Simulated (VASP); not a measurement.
# Ge3Cl2 (Pm-3m) in VASP: relaxation of cell and atoms with PBE

Aim: the relaxation of cell and atoms of Ge3Cl2 with PBE.

Program: VASP 6.6.1. These are calculated values, not measurements. Logs are shortened: lines on timing, memory, paths and dates and some standing lists are left out, and cuts for length are marked.

**1. The cell of the first run**

It takes space group Pm-3m (No. 221, cubic). Conventional cell: a = 4.873 Å, b = 4.873 Å, c = 4.873 Å, α = 90.00°, β = 90.00°, γ = 90.00°. Ge (site symmetry 4/mmm) has 2 Cl at 2.44 Å within 3.2 Å. Within 4.5 Å of Cl (site symmetry m-3m) lie 12 Ge at 3.45 Å and 8 Cl at 4.22 Å. Within 3.2 Å of Cl (site symmetry m-3m) lie 6 Ge at 2.44 Å.

The cell was generated, and may not be a known phase.

**2. Relaxation of cell and atoms, PBE**

INCAR

```
PREC = Accurate
ENCUT = 500
EDIFF = 1E-7
ISMEAR = 0
SIGMA = 0.2
LREAL = False
LASPH = True
NELM = 120
ALGO = Normal
ISIF = 3
LWAVE = False
LCHARG = False
GGA = PE
IBRION = 2
NSW = 36
EDIFFG = -0.08
GGA_COMPAT = False
NELMIN = 4
```

KPOINTS

```
regular mesh
0
Gamma
  3 3 3
```

POSCAR

```
Ge3Cl2
1.0
    4.8731791800      0.0000000000      0.0000000000
    0.0000000000      4.8731791800      0.0000000000
    0.0000000000      0.0000000000      4.8731791800
Ge Cl
3 2
Direct
    0.5000000000      0.0000000000      0.0000000000
    0.0000000000      0.5000000000      0.0000000000
    0.0000000000      0.0000000000      0.5000000000
    0.5000000000      0.5000000000      0.5000000000
    0.0000000000      0.0000000000      0.0000000000
```

Potentials or basis: VASP PAW PBE potentials, release 64 (Ge_d, Cl).

Launch:

```sh
cat potpaw_PBE.64/Ge_d/POTCAR potpaw_PBE.64/Cl/POTCAR > POTCAR
mpirun -np 1 vasp_std > vasp.out
```

OUTCAR:

```text
PREC = Accurate
   ENCUT = 500
   EDIFF = 1E-7
   ISMEAR = 0
   LREAL = False
   LASPH = True
   NELM = 120
   ISIF = 3
   GGA = PE
   IBRION = 2
   NSW = 36
   EDIFFG = -0.08
   NELMIN = 4

 ion  position               nearest neighbor table
   1  0.500  0.000  0.000-   5 2.44   5 2.44
   2  0.000  0.500  0.000-   5 2.44   5 2.44
   3  0.000  0.000  0.500-   5 2.44   5 2.44
   4  0.500  0.500  0.500-
   5  0.000  0.000  0.000-   1 2.44   2 2.44   3 2.44   3 2.44   2 2.44   1 2.44

  LATTYP: Found a simple cubic cell.
 ALAT       =     4.8731791800

  Lattice vectors:

 A1 = (   4.8731791800,   0.0000000000,   0.0000000000)
 A2 = (   0.0000000000,   4.8731791800,   0.0000000000)
 A3 = (   0.0000000000,   0.0000000000,   4.8731791800)

Analysis of symmetry for initial positions (statically):
=====================================================================
 Subroutine PRICEL returns:
 Original cell was already a primitive cell.

 Routine SETGRP: Setting up the symmetry group for a
 simple cubic supercell.

 Subroutine GETGRP returns: Found 48 space group operations
 (whereof 48 operations were pure point group operations)
 out of a pool of 48 trial point group operations.

The static configuration has the point symmetry O_h .

Analysis of symmetry for dynamics (positions and initial velocities):
=====================================================================
 Subroutine PRICEL returns:
 Original cell was already a primitive cell.

 Routine SETGRP: Setting up the symmetry group for a
 simple cubic supercell.

 Subroutine GETGRP returns: Found 48 space group operations
 (whereof 48 operations were pure point group operations)
 out of a pool of 48 trial point group operations.

The dynamic configuration has the point symmetry O_h .

 Subroutine INISYM returns: Found 48 space group operations
 (whereof 48 operations are pure point group operations),
 and found     1 'primitive' translations

----------------------------------------------------------------------------------------

                                     Primitive cell

  volume of cell :     115.7277

  direct lattice vectors                    reciprocal lattice vectors
     4.873179180  0.000000000  0.000000000     0.205204849  0.000000000  0.000000000
     0.000000000  4.873179180  0.000000000     0.000000000  0.205204849  0.000000000
     0.000000000  0.000000000  4.873179180     0.000000000  0.000000000  0.205204849

  length of vectors
     4.873179180  4.873179180  4.873179180     0.205204849  0.205204849  0.205204849

  position of ions in fractional coordinates (direct lattice)
     0.500000000  0.000000000  0.000000000
     0.000000000  0.500000000  0.000000000
     0.000000000  0.000000000  0.500000000
     0.500000000  0.500000000  0.500000000
     0.000000000  0.000000000  0.000000000

  ion indices of the primitive-cell ions
   primitive index   ion index
                 1           1
                 2           2
                 3           3
                 4           4
                 5           5

----------------------------------------------------------------------------------------

 KPOINTS: regular mesh

Automatic generation of k-mesh.
 Grid dimensions read from file:
 generate k-points for:    3    3    3

 Generating k-lattice:

  Cartesian coordinates                     Fractional coordinates (reciprocal lattice)
     0.068401616  0.000000000  0.000000000     0.333333333  0.000000000  0.000000000
     0.000000000  0.068401616  0.000000000     0.000000000  0.333333333  0.000000000
     0.000000000  0.000000000  0.068401616     0.000000000  0.000000000  0.333333333

  Length of vectors
     0.068401616  0.068401616  0.068401616

  Shift w.r.t. Gamma in fractional coordinates (k-lattice)
     0.000000000  0.000000000  0.000000000

 Subroutine IBZKPT returns following result:
 ===========================================

 Found      4 irreducible k-points:

 Following reciprocal coordinates:
            Coordinates               Weight
  0.000000  0.000000  0.000000      1.000000
  0.333333  0.000000  0.000000      6.000000
  0.333333  0.333333  0.000000     12.000000
  0.333333  0.333333  0.333333      8.000000
   k-points           NKPTS =      4   k-points in BZ     NKDIM =      4   number of bands    NBANDS=     33
   number of dos      NEDOS =    301   number of ions     NIONS =      5
   total plane-waves  NPLWV =  46656
   dimension x,y,z NGX =    36 NGY =   36 NGZ =   36
   dimension x,y,z NGXF=    72 NGYF=   72 NGZF=   72
   ions per type =               3   2
   NGX,Y,Z   is equivalent  to a cutoff of  12.28, 12.28, 12.28 a.u.
   NGXF,Y,Z  is equivalent  to a cutoff of  24.56, 24.56, 24.56 a.u.
 SYSTEM =  unknown system
   PREC   = accura    normal or accurate (medium, high low for compatibility)
   ISTART =      0    job   : 0-new  1-cont  2-samecut
   ICHARG =      2    charge: 1-file 2-atom 10-const
   ISPIN  =      1    spin polarized calculation?
   LNONCOLLINEAR =      F non collinear calculations
   LSORBIT =      F    spin-orbit coupling
   LASPH  =      T    aspherical Exc in radial PAW
   ENCUT  =  500.0 eV  36.75 Ry    6.06 a.u.   8.88  8.88  8.88*2*pi/ulx,y,z
   NELM   =    120;   NELMIN=  4; NELMDL= -5     # of ELM steps
   EDIFF  = 0.1E-06   stopping-criterion for ELM
   LREAL  =      F    real-space projection
   EDIFFG = -.8E-01   stopping-criterion for IOM
   NSW    =     36    number of steps for IOM
   IBRION =      2    ionic relax: 0-MD 1-quasi-New 2-CG
   NFREE  =      1    steps in history (QN), initial steepest desc. (CG)
   ISIF   =      3    stress and relaxation
   ISYM   =      2    0-nonsym 1-usesym 2-fastsym
   POTIM  = 0.5000    time-step for ionic-motion
   TEBEG  =    0.0;   TEEND  =   0.0 temperature during run
   PSTRESS=    0.0 pullay stress
   NELECT =      56.0000    total number of electrons
   NUPDOWN=      -1.0000    fix difference up-down
   EMIN   =  10.00;   EMAX   =-10.00  energy-range for DOS
   EFERMI =   0.00;   METHOD = LEGACY
   ISMEAR =     0;   SIGMA  =   0.20  broadening in eV -4-tet -1-fermi 0-gaus
   EFERMI_NEDOS =   21; number of points for ismear=-14 and -15
   IALGO  =     38    algorithm
   IMIX   =      4    mixing-type and parameters
     AMIX     =   0.40;   BMIX     =  1.00
     AMIX_MAG =   1.60;   BMIX_MAG =  1.00
  volume/ion in A,a.u.               =      23.15       156.19
  Fermi-wavevector in a.u.,A,eV,Ry     =   1.285262  2.428794 22.475455  1.651899
  Thomas-Fermi vector in A             =   2.417407
   LORBIT       =      0    0 simple, 1 ext, 2 COOP (PROOUT), +10 PAW based schemes
   GGA     = PE    functional components
   LHFCALC =     F    Hartree Fock is set to
   AEXX    =    0.0000 exact exchange contribution
   IVDW    =     0    specifies the selected vdW correction
   LEPSILON=     F    determine dielectric tensor
   LRPA    =     F    only Hartree local field effects (RPA)
 conjugate gradient relaxation of ions
 non-spin polarized calculation
 Gauss-broadening in eV      SIGMA  =   0.20
  energy-cutoff  :      500.00
  volume of cell :      115.73
 maximum number of plane-waves:      2950
 NGX is ok and might be reduce to    36

--------------------------------------- Ionic step        1  -------------------------------------------

 number of electron      55.9999906 magnetization

 Free energy of the ion-electron system (eV)
  ---------------------------------------------------
  ext. energy  EPLUGINS =         0.00000000
  ---------------------------------------------------
  free energy    TOTEN  =       -13.34554424 eV

  energy without entropy =      -13.28020031  energy(sigma->0) =      -13.31287227

------------------------ aborting loop because EDIFF is reached ----------------------------------------

  FORCE on cell =-STRESS in cart. coord.  units (eV):
  Direction    XX          YY          ZZ          XY          YZ          ZX
  --------------------------------------------------------------------------------------
  -------------------------------------------------------------------------------------
  Total        3.9006651      3.9006651      3.9006651      0.0000000      0.0000000     -0.0000000
  in kB       54.0022817     54.0022817     54.0022817      0.0000000      0.0000000     -0.0000000
  external PRESSURE =      54.0022817 kB  Pullay stress =       0.0000000 kB

 VOLUME and BASIS-vectors are now :
 -----------------------------------------------------------------------------
  energy-cutoff  :      500.00
  volume of cell :      115.73
      direct lattice vectors                 reciprocal lattice vectors
     4.873179180  0.000000000  0.000000000     0.205204849  0.000000000  0.000000000
     0.000000000  4.873179180  0.000000000     0.000000000  0.205204849  0.000000000
     0.000000000  0.000000000  4.873179180     0.000000000  0.000000000  0.205204849

 POSITION                                       TOTAL-FORCE (eV/Angst)
 -----------------------------------------------------------------------------------
      2.43659      0.00000      0.00000         0.000000      0.000000      0.000000
      0.00000      2.43659      0.00000         0.000000      0.000000      0.000000
      0.00000      0.00000      2.43659         0.000000      0.000000      0.000000
      2.43659      2.43659      2.43659         0.000000      0.000000      0.000000
      0.00000      0.00000      0.00000         0.000000      0.000000      0.000000
 -----------------------------------------------------------------------------------
    total drift:                                0.000000      0.000000     -0.000000

  FREE ENERGIE OF THE ION-ELECTRON SYSTEM (eV)
  ---------------------------------------------------
  free  energy   TOTEN  =       -13.3455442399 eV
[... 26 lines left out ...]
 POSITION                                       TOTAL-FORCE (eV/Angst)
 -----------------------------------------------------------------------------------
      2.52829      0.00000     -0.00000        -0.000000     -0.000000      0.000000
      0.00000      2.52829     -0.00000         0.000000     -0.000000     -0.000000
      0.00000      0.00000      2.52829        -0.000000      0.000000      0.000000
      2.52829      2.52829      2.52829         0.000000     -0.000000      0.000000
      0.00000      0.00000      0.00000        -0.000000     -0.000000      0.000000
 -----------------------------------------------------------------------------------
    total drift:                                0.000000      0.000000     -0.000000

  FREE ENERGIE OF THE ION-ELECTRON SYSTEM (eV)
  ---------------------------------------------------
  free  energy   TOTEN  =       -13.5762650157 eV

  energy  without entropy=      -13.4847938563  energy(sigma->0) =      -13.53052944

--------------------------------------- Ionic step        3  -------------------------------------------

 number of electron      56.0000001 magnetization

 Free energy of the ion-electron system (eV)
  ---------------------------------------------------
  ext. energy  EPLUGINS =         0.00000000
  ---------------------------------------------------
  free energy    TOTEN  =       -13.57990267 eV

  energy without entropy =      -13.48239298  energy(sigma->0) =      -13.53114782

 E-fermi :   3.6522     XC(G=0):  -9.1074

 val. band max:        3.6469183385   @ k =   0.3333   0.3333   0.0000
 cond. band min:       3.7954554155   @ k =   0.3333   0.0000   0.0000
 fundamental gap:      0.1485370770
 Fermi energy:         3.6522057589

 k-point     1 :       0.0000    0.0000    0.0000
  band No.  band energies     occupation
      1     -22.1527      2.00000
      2     -22.1013      2.00000
      3     -22.1013      2.00000
      4     -22.0684      2.00000
      5     -22.0684      2.00000
      6     -22.0684      2.00000
[... 25 lines left out ...]
     32       4.7226      0.00000
     33       7.9274      0.00000
[... 119 lines left out ...]
 VOLUME and BASIS-vectors are now :
 -----------------------------------------------------------------------------
  energy-cutoff  :      500.00
  volume of cell :      131.67
      direct lattice vectors                 reciprocal lattice vectors
     5.087343392  0.000000000 -0.000000000     0.196566247 -0.000000000 -0.000000000
     0.000000000  5.087343392 -0.000000000    -0.000000000  0.196566247 -0.000000000
     0.000000000  0.000000000  5.087343392     0.000000000  0.000000000  0.196566247

 POSITION                                       TOTAL-FORCE (eV/Angst)
 -----------------------------------------------------------------------------------
      2.54367      0.00000     -0.00000        -0.000000     -0.000000      0.000000
      0.00000      2.54367     -0.00000         0.000000     -0.000000      0.000000
      0.00000      0.00000      2.54367        -0.000000      0.000000      0.000000
      2.54367      2.54367      2.54367         0.000000     -0.000000      0.000000
      0.00000      0.00000      0.00000        -0.000000     -0.000000      0.000000
 -----------------------------------------------------------------------------------
    total drift:                                0.000000      0.000000     -0.000000

  FREE ENERGIE OF THE ION-ELECTRON SYSTEM (eV)
  ---------------------------------------------------
  free  energy   TOTEN  =       -13.5799026682 eV

  energy  without entropy=      -13.4823929763  energy(sigma->0) =      -13.53114782

 reached required accuracy - stopping structural energy minimisation
```

Run time: 84 s. Hardware: 1 thread of Intel Xeon 8481C, shared host; peak memory 0.21 GiB.

Results:

```
Free energy                           : -13.5799 eV
Relaxed volume                        : 26.33 Å³/atom
Relaxed cell                          : a = 5.087 Å, b = 5.087 Å, c = 5.087 Å, α = 90.00°, β = 90.00°, γ = 90.00°
Space group after relaxing (to 0.1 Å) : Pm-3m (No. 221)
Energy gained by relaxing             : 46.9 meV/atom
Ionic steps                           : 3
Pressure after relaxing               : 0.0 GPa
Band gap on the k mesh                : zero (bands 28 and 29 overlap by 1.53 eV)
```

The path:
```
step  energy change (eV)  largest force (eV/Å)  pressure (GPa)  volume (Å³)
   1              0.0000                0.0000            5.40       115.73
   2             -0.2307                0.0000            0.54       129.29
   3             -0.2344                0.0000           -0.04       131.67
```

Final structure:
```
CELL_PARAMETERS angstrom
5.08734 0.00000 0.00000
0.00000 5.08734 0.00000
0.00000 0.00000 5.08734
ATOMIC_POSITIONS crystal
Ge 0.50000 0.00000 0.00000
Ge 0.00000 0.50000 0.00000
Ge 0.00000 0.00000 0.50000
Cl 0.50000 0.50000 0.50000
Cl 0.00000 0.00000 0.00000
```

Levels at points of the mesh, in eV from the Fermi level:
```tsv
k point	band 24	band 25	band 26	band 27	band 28	band 29	band 30	band 31
(0.00, 0.00, 0.00)	-3.02	-3.02	-3.02	1.05	1.05	1.05	1.07	1.07
```

Caveat: the k points lie up to 0.41 Å⁻¹ apart in the final cell, too coarse for converged energies and pressures of a metal.

The gap in the log of VASP goes by the Fermi energy; the results here count the filled bands.